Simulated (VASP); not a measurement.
ZrC2, 3 atoms in the cell. Symmetry: R-3m, No. 166, trigonal system. The conventional cell has a = 2.790 Å, b = 2.790 Å, c = 12.918 Å, α = 90.00°, β = 90.00°, γ = 120.00°. Within 3.2 Å of Zr (site symmetry -3m) lie 8 C at 2.39 to 2.50 Å and 6 Zr at 2.79 Å. C (site symmetry 3m) has 3 C at 1.68 Å within 2.2 Å. The cell was generated, and may not be a known phase.

| Quantity | Value |
| --- | --- |
| Program | VASP 6.6.1 |
| Task | relaxation of cell and atoms |
| Functional | PBE |
| Potentials or basis | VASP PAW PBE potentials, release 64 (Zr_sv, C) |
| Cutoff | 600 eV |
| k mesh | 9 × 9 × 9 |
| Occupations | gaussian, width 0.1 eV |
| Spin | no spin polarisation |
| Dipole correction | no |
| Further INCAR settings | ALGO = Normal; EDIFF = 1e-07; IBRION = 2; EDIFFG = -0.04; NSW = 90; ISIF = 3 |

Potentials or basis: VASP PAW PBE potentials, release 64 (Zr_sv, C).

Launch:

```sh
$ cat potpaw_PBE.64/Zr_sv/POTCAR potpaw_PBE.64/C/POTCAR > POTCAR
$ mpirun -np 1 vasp_std > vasp.out
```

Hardware: 1 thread of Intel(R) Xeon(R) Processor (Emerald Rapids), on a shared host.

Question: How long does it take, and how much memory?

Answer: Run time: 3.2 min on 1 thread of Intel(R) Xeon(R) Processor (Emerald Rapids), on a shared host, peak memory 0.28 GiB. Counts: scf iterations 28, k points 85, ion steps 3.
